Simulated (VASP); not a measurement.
Here is a VASP 6.6.1 calculation.

Contents of INCAR:

```
PREC = Accurate ; ENCUT = 400
EDIFF = 1E-6 ; ISMEAR = 0
SIGMA = 0.05 ; LREAL = False
LASPH = True ; NELM = 120
ALGO = Normal ; ISIF = 2
LWAVE = False ; LCHARG = False
LDIPOL = True ; IDIPOL = 3
DIPOL = 0.5 0.5 0.387 ; GGA = PE
IVDW = 12 ; NBANDS = 26
GGA_COMPAT = False ; NELMDL = -8
```

Contents of KPOINTS:

```
regular mesh
0
Gamma
  6 6 1
```

POSCAR

```
InSb
1.0
    4.6453220953      0.0000000000      0.0000000000
   -2.3226610477      4.0229669433      0.0000000000
    0.0000000000      0.0000000000     19.0491157136
In Sb
2 2
Direct
    0.3333333333      0.6666666667      0.2768925307
    1.3333333333      0.6666666667      0.5380362988
    0.6666666667      0.3333333333      0.2362314381
    1.0000000000      1.0000000000      0.4973752062
```

Potentials or basis: VASP PAW PBE potentials, release 64 (In_d, Sb).

Launch:

```bash
$ cat potpaw_PBE.64/In_d/POTCAR potpaw_PBE.64/Sb/POTCAR > POTCAR
$ mpirun -np 1 vasp_std > vasp.out
```

Question: What does it give for the dispersion energy per atom?

Answer: -0.184 eV.

Question: What does it give for the largest force?

Answer: 0.146 eV/Å.

Question: Estimate the band gap on the k mesh.

Answer: 0.16 eV.

Forces in eV/Å, atoms in the order of the input:
```
In   0.000  0.000  0.130
In   0.000  0.000 -0.008
Sb   0.000  0.000  0.024
Sb   0.000  0.000 -0.146
```

Caveat: the cell differs from its parent crystal (layers slid over each other); semilocal functionals underestimate gaps, and a narrow one can read as zero; spin-orbit coupling is left out, which moves the levels of the heavy elements.

Timing: the PBE+D3(BJ) single point behind this (4 atoms in its input) took 97 s of wall time on one MPI rank of Intel Xeon (Emerald Rapids). The host was shared with other jobs.
